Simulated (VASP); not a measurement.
Wanted: the native input for a VASP 6.6.1 run.

```
Task                   : relaxation of cell and atoms
Functional             : PBEsol
Potentials or basis    : VASP PAW PBE potentials, release 64 (Ge_d)
Cutoff                 : 620 eV
k mesh                 : 7 × 7 × 7
Occupations            : fermi-dirac, width 0.05 eV
Spin                   : no spin polarisation
Target pressure        : 2 GPa
Dipole correction      : no
Second try             : timeout
Further INCAR settings : ALGO = Normal; EDIFF = 1e-07; IBRION = 2; EDIFFG = -0.01; NSW = 60; ISIF = 3
```

The structure of Ge lies in POSCAR:

```
Ge
1.0
    0.0000000000      2.8857400000      5.1156650000
    2.6304970000      0.0000000000      5.1156650000
    2.6304970000      2.8857400000      0.0000000000
Ge
4
Direct
    0.7264900000      0.2735100000      0.7264900000
    0.2735100000      0.7264900000      0.2735100000
    0.2181330000      0.2181330000      0.7818670000
    0.7818670000      0.7818670000      0.2181330000
```

These files were run (other wordings do the same):

INCAR

```
PREC     = Accurate       # precision mode
ENCUT    = 620            # plane-wave cutoff, eV
EDIFF    = 1E-7           # SCF threshold, eV
ISMEAR   = -1             # smearing method
SIGMA    = 0.05           # smearing width, eV
LREAL    = False          # projectors in reciprocal space
LASPH    = True           # aspherical terms in the spheres
NELM     = 120            # most SCF steps
ALGO     = Normal         # electronic algorithm
ISIF     = 3              # what is computed and relaxed
LWAVE    = False          # write WAVECAR
LCHARG   = False          # write CHGCAR
GGA      = PS             # functional
IBRION   = 2              # ionic algorithm
NSW      = 60             # ionic steps
EDIFFG   = -0.01          # ionic threshold
PSTRESS  = 20.0         
GGA_COMPAT= False        
NELMIN   = 4            
KPAR     = 8
```

KPOINTS

```
regular mesh
0
Gamma
  7 7 7
```

Potentials or basis: VASP PAW PBE potentials, release 64 (Ge_d).

Run with:

```sh
$ cat potpaw_PBE.64/Ge_d/POTCAR > POTCAR
$ mpirun -np 8 vasp_std > vasp.out
```

Results of the run:

```yaml
Relaxed_volume: 17.93 Å³/atom
Relaxed_cell: a = 5.669 Å, b = 5.545 Å, c = 3.831 Å, α = 71.77°, β = 68.30°, γ = 39.93°
Space_group_after_relaxing_to_0.1_Å: Fmmm (No. 69)
Energy_change_on_relaxing_the_run_minimises_the_enthalpy: -9.7 meV/atom
Ionic_steps: 18
Pressure_after_relaxing: 2.1 GPa
Largest_force_after_relaxing: 0.004 eV/Å
Band_gap_on_the_k_mesh: zero (bands 28 and 29 overlap by 3.01 eV)
```

Caveat: the cell is relaxed towards a set pressure, so the run minimises the enthalpy, not the energy; the PAW data sets were made with another functional, which shifts forces and pressure a little.

It took 6.9 min on 8 MPI ranks on AMD EPYC 7R43 64-Core Processor (Zen 3), on a shared host, peak memory 0.38 GiB a rank.
